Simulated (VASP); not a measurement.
The system is AlH3.

```
Al H
1.0
     3.55081    0.00000    0.00000
     0.00000    3.55081    0.00000
     0.00000    0.00000    3.55081
Al H
1 3
Direct
  0.00000 0.00000 0.00000
  0.00000 0.50000 0.50000
  0.50000 0.00000 0.50000
  0.50000 0.50000 0.00000
```

- Program: VASP 6.6.1
- Task: relaxation of cell and atoms
- Functional: PBE
- Potentials or basis: VASP PAW PBE potentials, release 64 (Al, H)
- Cutoff: 600 eV
- k mesh: 6 × 6 × 6
- Occupations: gaussian, width 0.1 eV
- Spin: no spin polarisation

At the start: pressure -18.3 GPa; volume 11.19 Å³/atom.

Problem. Where does the relaxation end?

Solution. Over 6 steps the energy falls by 521.7 meV/atom and the volume is 5.96 Å³/atom (-46.7 %); space group Pm-3m (No. 221, to 0.05 Å).

Step by step:
| step | energy change (eV) | largest force (eV/Å) | pressure (GPa) | volume (Å³) |
| --- | --- | --- | --- | --- |
| 1 | 0.0000 | 0.0000 | -18.31 | 44.77 |
| 2 | -0.9326 | 0.0000 | -19.67 | 36.98 |
| 3 | -1.6724 | 0.0000 | 33.66 | 19.13 |
| 4 | -2.0038 | 0.0000 | -9.18 | 26.54 |
| 5 | -2.0835 | 0.0000 | -2.01 | 24.34 |
| 6 | -2.0867 | 0.0000 | 0.00 | 23.85 |

Final structure:
```
Al H
1.0
     2.87850    0.00000    0.00000
     0.00000    2.87850    0.00000
     0.00000    0.00000    2.87850
Al H
1 3
Direct
  0.00000 0.00000 0.00000
  0.00000 0.50000 0.50000
  0.50000 0.00000 0.50000
  0.50000 0.50000 0.00000
```

Caveat: the volume moved by over 15 % at a fixed basis, so the end points are rough.

Cost: the PBE cell relaxation behind this (4 atoms in its input) took 22 s of wall time on one MPI rank of Intel Xeon Platinum 8259CL (Skylake/Cascade Lake). Launch command: `mpirun -np 1 vasp_std > vasp.out`. The host was shared with other jobs, which can slow a run.
